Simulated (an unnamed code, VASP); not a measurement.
# Zr2Ti: VASP beside the unnamed code

File INCAR:

```
PREC = Accurate
ENCUT = 600
EDIFF = 1E-6
ISMEAR = 0
SIGMA = 0.1
LREAL = False
LASPH = True
NELM = 80
ALGO = Normal
ISIF = 3
LWAVE = False
LCHARG = False
GGA = PE
IBRION = 2
NSW = 90
EDIFFG = -0.04
```

KPOINTS

```
Automatic mesh
0
Gamma
  6 6 2
```

Contents of POSCAR:

```
Zr2Ti
1.0
    2.9710203918      0.0000000000      0.0000000000
   -1.4855101959      2.5729791344      0.0000000000
    0.0000000000      0.0000000000     11.5560509993
Zr Ti
4 2
Direct
    0.3333333333      0.6666666667      0.6275000000
    0.6666666667      0.3333333333      0.1275000000
    0.3333333333      0.6666666667      0.8725000000
    0.6666666667      0.3333333333      0.3725000000
    0.3333333333      0.6666666667      0.2500000000
    0.6666666667      0.3333333333      0.7500000000
```

Input for the unnamed code:

```yaml
crystal:
  lattice:
    - [2.9710203918, 0.0, 0.0]
    - [-1.4855101959, 2.5729791344, 0.0]
    - [0.0, 0.0, 11.5560509993]
  atoms:
    - { symbol: Zr, position: [0.3333333333, 0.6666666667, 0.6275] }
    - { symbol: Zr, position: [0.6666666667, 0.3333333333, 0.1275] }
    - { symbol: Zr, position: [0.3333333333, 0.6666666667, 0.8725] }
    - { symbol: Zr, position: [0.6666666667, 0.3333333333, 0.3725] }
    - { symbol: Ti, position: [0.3333333333, 0.6666666667, 0.25] }
    - { symbol: Ti, position: [0.6666666667, 0.3333333333, 0.75] }
basis:
  ecutwfc: 420
kpoints:
  mp_grid: { grid: [6, 6, 2] }
hamiltonian:
  xc: pbe
scf:
  occupations: { method: gaussian, width: 0.1 }
  lower_state_search: "off"
output:
  forces: true
  stress: true
  eigenvalues: true
relax:
  adjacent_minimum: "off"
  f_tol: 0.04
  max_steps: 70
  cell: { stress_tol: 0.4 }
```

Alike in both runs: task relaxation of cell and atoms; functional PBE; k mesh 6 × 6 × 2; occupations gaussian, width 0.1 eV; no spin polarisation.

|  | VASP | unnamed code |
| --- | --- | --- |
| version | VASP 6.6.1 | unnamed code |
| potentials or method | VASP PAW PBE potentials, release 64 (Zr_sv, Ti_sv) | scalar-relativistic, plane waves, PAW |
| plane-wave cutoff (eV) | 600 | 420 |
| valence electrons in the cell | 72 | 72 |

The unnamed code gave:

- gap on the k mesh at the Fermi level, each at its own relaxed structure (eV): none
- relaxed volume (Å³/atom): 21.48
- relaxed length of the cell vector where the two differ most in proportion (Å): 15.142

**Question.** Estimate VASP's values.

**Answer.** gap on the k mesh at the Fermi level, each at its own relaxed structure (eV): none; relaxed volume (Å³/atom): 21.41; relaxed length of the cell vector where the two differ most in proportion (Å): 15.081.

A gap of «none» marks a metal or a gap that the smearing closes.

The k mesh is coarse, so the values compare programs but aren't converged. Noted on VASP's run: the volume moved by over 15 %.

How long it took:

|  | VASP | unnamed code |
| --- | --- | --- |
| wall time | not given | 66 s |
| run on | 1 core | 1 thread |
| processor | Intel Xeon Platinum 8488C (Sapphire Rapids) | Arm Neoverse V1 |
| launch command | `mpirun -np 1 vasp_std > vasp.out` | `dft run input.yaml --threads 1 --pin off --max-ram 2560MiB --backend cpu --events-out ev --progress --plain --runs-dir out` |

Each time is that of a single run on a shared host, so it is rough. The unnamed code's time covers its whole relaxation, of 14 steps. The unnamed code was a development build.
